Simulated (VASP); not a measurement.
Set up this calculation in VASP 6.6.1, as the native input.

```
Task                   : relaxation of shape and atoms at fixed volume
Functional             : PBE
Potentials or basis    : VASP PAW PBE potentials, release 64 (Ir)
Cutoff                 : 600 eV
k mesh                 : 18 × 18 × 18
Occupations            : fermi-dirac, width 0.05 eV
Spin                   : no spin polarisation
Dipole correction      : no
Further INCAR settings : ALGO = Normal; EDIFF = 1e-07; IBRION = 2; EDIFFG = -0.005; NSW = 50; ISIF = 4
```

The structure of Ir lies in POSCAR:

```
Ir
1.0
   -2.2893264684      2.2893264684      1.2995746840
    2.2893264684     -2.2893264684      1.2995746840
    2.2893264684      2.2893264684     -1.2995746840
Ir
2
Direct
   -0.3750000000     -0.1250000000     -0.2500000000
    0.3750000000      0.1250000000      0.2500000000
```

The input as run:

INCAR

```
SYSTEM = Ir
PREC     = Accurate       ! precision mode
ENCUT    = 600            ! plane-wave cutoff, eV
EDIFF    = 1E-7           ! SCF threshold, eV
ISMEAR   = -1             ! smearing method
SIGMA    = 0.05           ! smearing width, eV
LREAL    = .False.        ! projectors in reciprocal space
LASPH    = .True.         ! aspherical terms in the spheres
NELM     = 100            ! most SCF steps
ALGO     = Normal         ! electronic algorithm
ISIF     = 4              ! what is computed and relaxed
LWAVE    = .False.        ! write WAVECAR
LCHARG   = .False.        ! write CHGCAR
GGA      = PE             ! functional
IBRION   = 2              ! ionic algorithm
NSW      = 50             ! ionic steps
EDIFFG   = -0.005         ! ionic threshold
```

KPOINTS

```
Automatic mesh
0
Gamma
  18 18 18
  0 0 0
```

Potentials or basis: VASP PAW PBE potentials, release 64 (Ir).

The run is started by

```sh
$ cat potpaw_PBE.64/Ir/POTCAR > POTCAR
$ mpirun -np 1 vasp_std > vasp.out
```

Results of the run:

The energy gained by relaxing is 6.0 meV/atom and the ionic steps are 4. The pressure after relaxing is 73.7 GPa and the band gap on the k mesh is zero (bands 9 and 10 overlap by 3.56 eV).

Caveat: spin-orbit coupling is left out, which moves the levels of the heavy elements.

It took 3.3 min on 1 thread of Intel(R) Xeon(R) 6975P-C (Granite Rapids), with other jobs on the host, peak memory 0.33 GiB.
